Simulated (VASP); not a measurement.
# W in VASP: notebook

W is run at these levels: PBE; tasks: relaxation of the atoms.

All numbers are computed with VASP 6.6.1; they aren't measurements. Logs are shortened: lines on timing, memory, paths and dates and some standing lists are left out, and cuts for length are marked.

## 1. The cell of the first run

The structure is tetragonal, space group P4_2/mmc (No. 131). The conventional cell has a = 5.083 Å, b = 5.083 Å, c = 4.981 Å, α = 90.00°, β = 90.00°, γ = 90.00°. W (site symmetry mmm) has 12 W at 2.80 to 2.84 Å within 3.7 Å. W (site symmetry -4m2) has 14 W at 2.49 to 3.10 Å within 3.3 Å. Within 3.4 Å of W (site symmetry m2m) lie 14 W at 2.54 to 3.10 Å.

## 2. Relaxation of the atoms, PBE (z stretched by -2 %)

INCAR reads:

```
SYSTEM = W
ALGO = Normal ; EDIFF = 1E-6
EDIFFG = -0.02 ; ENCUT = 520
GGA = PE ; IBRION = 2
ISIF = 2 ; ISMEAR = -1
KPAR = 4 ; LASPH = .TRUE.
LCHARG = .FALSE. ; LREAL = .FALSE.
LWAVE = .FALSE. ; NELM = 100
NSW = 80 ; PREC = Accurate
SIGMA = 0.05
```

KPOINTS reads:

```
k-points
0
G
  9 9 9
  0 0 0
```

POSCAR reads:

```
W
1.0
    5.0830000000      0.0000000000      0.0000000000
    0.0000000000      5.0830000000      0.0000000000
    0.0000000000      0.0000000000      4.9813400000
W
8
Direct
    0.0000000000      0.0000000000      0.0000000000
    0.5000000000      0.5000000000      0.5000000000
    0.0000000000      0.5000000000      0.2500000000
    0.0000000000      0.5000000000      0.7500000000
    0.2500000000      0.0000000000      0.5000000000
    0.7500000000      0.0000000000      0.5000000000
    0.5000000000      0.7500000000      0.0000000000
    0.5000000000      0.2500000000      0.0000000000
```

Potentials or basis: VASP PAW PBE potentials, release 64 (W_sv).

Started as:

```sh
> cat potpaw_PBE.64/W_sv/POTCAR > POTCAR
> mpirun -np 4 vasp_std > vasp.out
```

OUTCAR:

```text
SYSTEM = W
   EDIFF = 1E-6
   EDIFFG = -0.02
   ENCUT = 520
   GGA = PE
   IBRION = 2
   ISIF = 2
   ISMEAR = -1
   LASPH = .TRUE.
   LREAL = .FALSE.
   NELM = 100
   NSW = 80
   PREC = Accurate

 ion  position               nearest neighbor table
   1  0.000  0.000  0.000-   5 2.80   6 2.80   5 2.80   6 2.80   3 2.83   4 2.83   3 2.83   4 2.83
                             7 2.84   8 2.84   7 2.84   8 2.84
   2  0.500  0.500  0.500-   7 2.80   8 2.80   7 2.80   8 2.80   3 2.83   4 2.83   3 2.83   4 2.83
                             5 2.84   6 2.84   5 2.84   6 2.84
   3  0.000  0.500  0.250-   4 2.49   4 2.49   1 2.83   2 2.83   1 2.83   2 2.83   8 3.10   5 3.10
                             6 3.10   5 3.10   6 3.10   7 3.10   7 3.10   8 3.10
   4  0.000  0.500  0.750-   3 2.49   3 2.49   1 2.83   2 2.83   1 2.83   2 2.83   8 3.10   5 3.10
                             6 3.10   5 3.10   6 3.10   7 3.10   7 3.10   8 3.10
   5  0.250  0.000  0.500-   6 2.54   6 2.54   1 2.80   1 2.80   2 2.84   2 2.84   7 3.07   8 3.07
                             8 3.07   7 3.07   3 3.10   3 3.10   4 3.10   4 3.10
   6  0.750  0.000  0.500-   5 2.54   5 2.54   1 2.80   1 2.80   2 2.84   2 2.84   7 3.07   8 3.07
                             8 3.07   7 3.07   3 3.10   3 3.10   4 3.10   4 3.10
   7  0.500  0.750  0.000-   8 2.54   8 2.54   2 2.80   2 2.80   1 2.84   1 2.84   5 3.07   6 3.07
                             5 3.07   6 3.07   3 3.10   4 3.10   3 3.10   4 3.10
   8  0.500  0.250  0.000-   7 2.54   7 2.54   2 2.80   2 2.80   1 2.84   1 2.84   5 3.07   6 3.07
                             5 3.07   6 3.07   3 3.10   4 3.10   3 3.10   4 3.10

  LATTYP: Found a simple tetragonal cell.
 ALAT       =     5.0830000000
 C/A-ratio  =     0.9800000000

  Lattice vectors:

 A1 = (   5.0830000000,   0.0000000000,   0.0000000000)
 A2 = (   0.0000000000,   5.0830000000,   0.0000000000)
 A3 = (   0.0000000000,   0.0000000000,   4.9813400000)

Analysis of symmetry for initial positions (statically):
=====================================================================
 Subroutine PRICEL returns:
 Original cell was already a primitive cell.

 Routine SETGRP: Setting up the symmetry group for a
 simple tetragonal supercell.

 Subroutine GETGRP returns: Found 16 space group operations
 (whereof  8 operations were pure point group operations)
 out of a pool of 16 trial point group operations.

The static configuration has the point symmetry D_2h.
 The point group associated with its full space group is D_4h.

Analysis of symmetry for dynamics (positions and initial velocities):
=====================================================================
 Subroutine PRICEL returns:
 Original cell was already a primitive cell.

 Routine SETGRP: Setting up the symmetry group for a
 simple tetragonal supercell.

 Subroutine GETGRP returns: Found 16 space group operations
 (whereof  8 operations were pure point group operations)
 out of a pool of 16 trial point group operations.

The dynamic configuration has the point symmetry D_2h.
 The point group associated with its full space group is D_4h.

 Subroutine INISYM returns: Found 16 space group operations
 (whereof  8 operations are pure point group operations),
 and found     1 'primitive' translations

----------------------------------------------------------------------------------------

                                     Primitive cell

  volume of cell :     128.7023

  direct lattice vectors                    reciprocal lattice vectors
     5.083000000  0.000000000  0.000000000     0.196734212  0.000000000  0.000000000
     0.000000000  5.083000000  0.000000000     0.000000000  0.196734212  0.000000000
     0.000000000  0.000000000  4.981340000     0.000000000  0.000000000  0.200749196

  length of vectors
     5.083000000  5.083000000  4.981340000     0.196734212  0.196734212  0.200749196

  position of ions in fractional coordinates (direct lattice)
     0.000000000  0.000000000  0.000000000
     0.500000000  0.500000000  0.500000000
     0.000000000  0.500000000  0.250000000
     0.000000000  0.500000000  0.750000000
     0.250000000  0.000000000  0.500000000
     0.750000000  0.000000000  0.500000000
     0.500000000  0.750000000  0.000000000
     0.500000000  0.250000000  0.000000000

  ion indices of the primitive-cell ions
   primitive index   ion index
                 1           1
                 2           2
                 3           3
                 4           4
                 5           5
                 6           6
                 7           7
                 8           8

----------------------------------------------------------------------------------------

 KPOINTS: k-points

Automatic generation of k-mesh.
 Grid dimensions read from file:
 generate k-points for:    9    9    9

 Generating k-lattice:

  Cartesian coordinates                     Fractional coordinates (reciprocal lattice)
     0.021859357  0.000000000  0.000000000     0.111111111  0.000000000  0.000000000
     0.000000000  0.021859357  0.000000000     0.000000000  0.111111111  0.000000000
     0.000000000  0.000000000  0.022305466     0.000000000  0.000000000  0.111111111

  Length of vectors
     0.021859357  0.021859357  0.022305466

  Shift w.r.t. Gamma in fractional coordinates (k-lattice)
     0.000000000  0.000000000  0.000000000

 Subroutine IBZKPT returns following result:
 ===========================================

 Found     75 irreducible k-points:

 Following reciprocal coordinates:
            Coordinates               Weight
  0.000000  0.000000  0.000000      1.000000
  0.111111  0.000000  0.000000      4.000000
  0.222222  0.000000  0.000000      4.000000
  0.333333  0.000000  0.000000      4.000000
  0.444444  0.000000  0.000000      4.000000
  0.111111  0.111111  0.000000      4.000000
[... 16 lines left out ...]
  0.333333  0.111111  0.111111     16.000000
  0.444444  0.111111  0.111111     16.000000
 [... further k-points ...]
   k-points           NKPTS =     75   k-points in BZ     NKDIM =     75   number of bands    NBANDS=     67
   number of dos      NEDOS =    301   number of ions     NIONS =      8
   total plane-waves  NPLWV =  64000
   dimension x,y,z NGX =    40 NGY =   40 NGZ =   40
   dimension x,y,z NGXF=    80 NGYF=   80 NGZF=   80
   ions per type =               8
   NGX,Y,Z   is equivalent  to a cutoff of  13.08, 13.08, 13.35 a.u.
   NGXF,Y,Z  is equivalent  to a cutoff of  26.17, 26.17, 26.70 a.u.
 SYSTEM =  W
   PREC   = accura    normal or accurate (medium, high low for compatibility)
   ISTART =      0    job   : 0-new  1-cont  2-samecut
   ICHARG =      2    charge: 1-file 2-atom 10-const
   ISPIN  =      1    spin polarized calculation?
   LNONCOLLINEAR =      F non collinear calculations
   LSORBIT =      F    spin-orbit coupling
   LASPH  =      T    aspherical Exc in radial PAW
   ENCUT  =  520.0 eV  38.22 Ry    6.18 a.u.   9.45  9.45  9.26*2*pi/ulx,y,z
   NELM   =    100;   NELMIN=  2; NELMDL= -5     # of ELM steps
   EDIFF  = 0.1E-05   stopping-criterion for ELM
   LREAL  =      F    real-space projection
   EDIFFG = -.2E-01   stopping-criterion for IOM
   NSW    =     80    number of steps for IOM
   IBRION =      2    ionic relax: 0-MD 1-quasi-New 2-CG
   NFREE  =      1    steps in history (QN), initial steepest desc. (CG)
   ISIF   =      2    stress and relaxation
   ISYM   =      2    0-nonsym 1-usesym 2-fastsym
   POTIM  = 0.5000    time-step for ionic-motion
   TEBEG  =    0.0;   TEEND  =   0.0 temperature during run
   PSTRESS=    0.0 pullay stress
   NELECT =     112.0000    total number of electrons
   NUPDOWN=      -1.0000    fix difference up-down
   EMIN   =  10.00;   EMAX   =-10.00  energy-range for DOS
   EFERMI =   0.00;   METHOD = LEGACY
   ISMEAR =    -1;   SIGMA  =   0.05  broadening in eV -4-tet -1-fermi 0-gaus
   EFERMI_NEDOS =   21; number of points for ismear=-14 and -15
   IALGO  =     38    algorithm
   IMIX   =      4    mixing-type and parameters
     AMIX     =   0.40;   BMIX     =  1.00
     AMIX_MAG =   1.60;   BMIX_MAG =  1.00
  volume/ion in A,a.u.               =      16.09       108.57
  Fermi-wavevector in a.u.,A,eV,Ry     =   1.562975  2.953595 33.237549  2.442891
  Thomas-Fermi vector in A             =   2.665814
   LORBIT       =      0    0 simple, 1 ext, 2 COOP (PROOUT), +10 PAW based schemes
   GGA     = PE    functional components
   LHFCALC =     F    Hartree Fock is set to
   AEXX    =    0.0000 exact exchange contribution
   IVDW    =     0    specifies the selected vdW correction
   LEPSILON=     F    determine dielectric tensor
   LRPA    =     F    only Hartree local field effects (RPA)
 conjugate gradient relaxation of ions
 non-spin polarized calculation
  energy-cutoff  :      520.00
  volume of cell :      128.70
 maximum number of plane-waves:      3490
 NGX is ok and might be reduce to    40

--------------------------------------- Ionic step        1  -------------------------------------------

 number of electron     111.9999984 magnetization

 Free energy of the ion-electron system (eV)
  ---------------------------------------------------
  ext. energy  EPLUGINS =         0.00000000
  ---------------------------------------------------
  free energy    TOTEN  =      -102.80242394 eV

  energy without entropy =     -102.77520309  energy(sigma->0) =     -102.78881352

------------------------ aborting loop because EDIFF is reached ----------------------------------------

  FORCE on cell =-STRESS in cart. coord.  units (eV):
  Direction    XX          YY          ZZ          XY          YZ          ZX
  --------------------------------------------------------------------------------------
  -------------------------------------------------------------------------------------
  Total        2.6254637      2.6254637     10.2654013      0.0000000      0.0000000      0.0000000
  in kB       32.6836233     32.6836233    127.7909526      0.0000000      0.0000000      0.0000000
  external PRESSURE =      64.3860664 kB  Pullay stress =       0.0000000 kB
[... 69 lines left out ...]
  energy  without entropy=     -102.7752057531  energy(sigma->0) =     -102.78881339

--------------------------------------- Ionic step        3  -------------------------------------------

 number of electron     111.9999984 magnetization

 Free energy of the ion-electron system (eV)
  ---------------------------------------------------
  ext. energy  EPLUGINS =         0.00000000
  ---------------------------------------------------
  free energy    TOTEN  =      -102.80244554 eV

  energy without entropy =     -102.77522778  energy(sigma->0) =     -102.78883666

 E-fermi :  11.0157     XC(G=0): -13.5425

 val. band max:       11.0026752098   @ k =   0.3333   0.1111   0.0000
 cond. band min:      11.0194715144   @ k =   0.0000   0.0000   0.2222
 fundamental gap:      0.0167963046
 Fermi energy:        11.0156951501

 k-point     1 :       0.0000    0.0000    0.0000
  band No.  band energies     occupation
      1     -63.0314      2.00000
      2     -62.9869      2.00000
      3     -62.9689      2.00000
      4     -62.8375      2.00000
      5     -62.8375      2.00000
      6     -62.8290      2.00000
[... 1669 lines left out ...]
     66      13.9940      0.00000
     67      14.1721      0.00000

 [... further k-points ...]

------------------------ aborting loop because EDIFF is reached ----------------------------------------

  FORCE on cell =-STRESS in cart. coord.  units (eV):
  Direction    XX          YY          ZZ          XY          YZ          ZX
  --------------------------------------------------------------------------------------
  -------------------------------------------------------------------------------------
  Total        2.6215788      2.6215788     10.2574844      0.0000000      0.0000000      0.0000000
  in kB       32.6352610     32.6352610    127.6923982      0.0000000      0.0000000      0.0000000
  external PRESSURE =      64.3209734 kB  Pullay stress =       0.0000000 kB
[... 23 lines left out ...]
  FREE ENERGIE OF THE ION-ELECTRON SYSTEM (eV)
  ---------------------------------------------------
  free  energy   TOTEN  =      -102.8024455378 eV

  energy  without entropy=     -102.7752277793  energy(sigma->0) =     -102.78883666

 reached required accuracy - stopping structural energy minimisation
```

Run time: 4.9 min. Hardware: 4 MPI ranks of Intel Xeon 6975P-C (Granite Rapids), shared host; peak memory 0.54 GiB.

Results:

* Free energy: -102.8024 eV
* Energy gained by relaxing: 0.0 meV/atom
* Ionic steps: 3
* Pressure after relaxing: 6.4 GPa
* Band gap on the k mesh: zero (bands 56 and 57 overlap by 0.80 eV)

Final structure:
```
W
1.0
     5.08300    0.00000    0.00000
     0.00000    5.08300    0.00000
     0.00000    0.00000    4.98134
W
8
Direct
  0.00000 0.00000 0.00000
  0.50000 0.50000 0.50000
  0.00000 0.50000 0.25000
  0.00000 0.50000 0.75000
  0.25010 0.00000 0.50000
  0.74990 0.00000 0.50000
  0.50000 0.75010 0.00000
  0.50000 0.24990 0.00000
```

Levels at points of the mesh, in eV from the Fermi level:
```
           k point  band 53  band 54  band 55  band 56  band 57  band 58  band 59  band 60
(0.00, 0.00, 0.00)    -1.53    -1.42    -0.49    -0.49    -0.48     1.60     1.65     1.65
```

Caveat: the cell differs from its parent crystal (z stretched by -2 %); spin-orbit coupling is left out, which moves the levels of the heavy elements.

## 3. Relaxation of the atoms, PBE

This run uses another cell than the first one, of 16.42 Å³/atom.

INCAR reads:

```
SYSTEM = W
PREC = Accurate
ENCUT = 520
EDIFF = 1E-6
ISMEAR = -1
SIGMA = 0.05
LREAL = .FALSE.
LASPH = .TRUE.
NELM = 80
ALGO = Normal
ISIF = 2
LWAVE = .FALSE.
LCHARG = .FALSE.
GGA = PE
IBRION = 2
NSW = 80
EDIFFG = -0.02
KPAR = 4
```

KPOINTS reads:

```
regular mesh
0
G
  9 9 9
  0 0 0
```

POSCAR, as its differences from that of step 2:

```diff
@@ -4,3 +4,3 @@
     0.0000000000      5.0830000000      0.0000000000
-    0.0000000000      0.0000000000      4.9813400000
+    0.0000000000      0.0000000000      5.0830000000
 W
```

Potentials or basis: VASP PAW PBE potentials, release 64 (W_sv).

Started as:

```sh
> cat potpaw_PBE.64/W_sv/POTCAR > POTCAR
> mpirun -np 4 vasp_std > vasp.out
```

Run time: 44 s. Hardware: 4 MPI ranks of Intel Xeon 6975P-C (Granite Rapids), shared host; peak memory 0.36 GiB.

The run converged. Its results:

```yaml
Free_energy: -102.9056 eV
Pressure_after_relaxing: 0.0 GPa
Band_gap_on_the_k_mesh: zero (bands 56 and 57 overlap by 0.72 eV)
```

Final structure:
```
CELL_PARAMETERS angstrom
5.08300 0.00000 0.00000
0.00000 5.08300 0.00000
0.00000 0.00000 5.08300
ATOMIC_POSITIONS crystal
W 0.00000 0.00000 0.00000
W 0.50000 0.50000 0.50000
W 0.00000 0.50000 0.25000
W 0.00000 0.50000 0.75000
W 0.25000 0.00000 0.50000
W 0.75000 0.00000 0.50000
W 0.50000 0.75000 0.00000
W 0.50000 0.25000 0.00000
```

Levels at points of the mesh, in eV from the Fermi level:
```csv
k point,band 52,band 53,band 54,band 55,band 56,band 57,band 58,band 59,band 60,band 61
"(0.00, 0.00, 0.00)",-2.07,-1.45,-1.45,-0.46,-0.46,-0.46,1.60,1.60,1.60,1.63
```

Caveat: the relaxation stopped at its first step, so nothing moved; spin-orbit coupling is left out, which moves the levels of the heavy elements.

(Part 1 of 2 ends here.)

The gap in the log of VASP goes by the Fermi energy; the results here count the filled bands.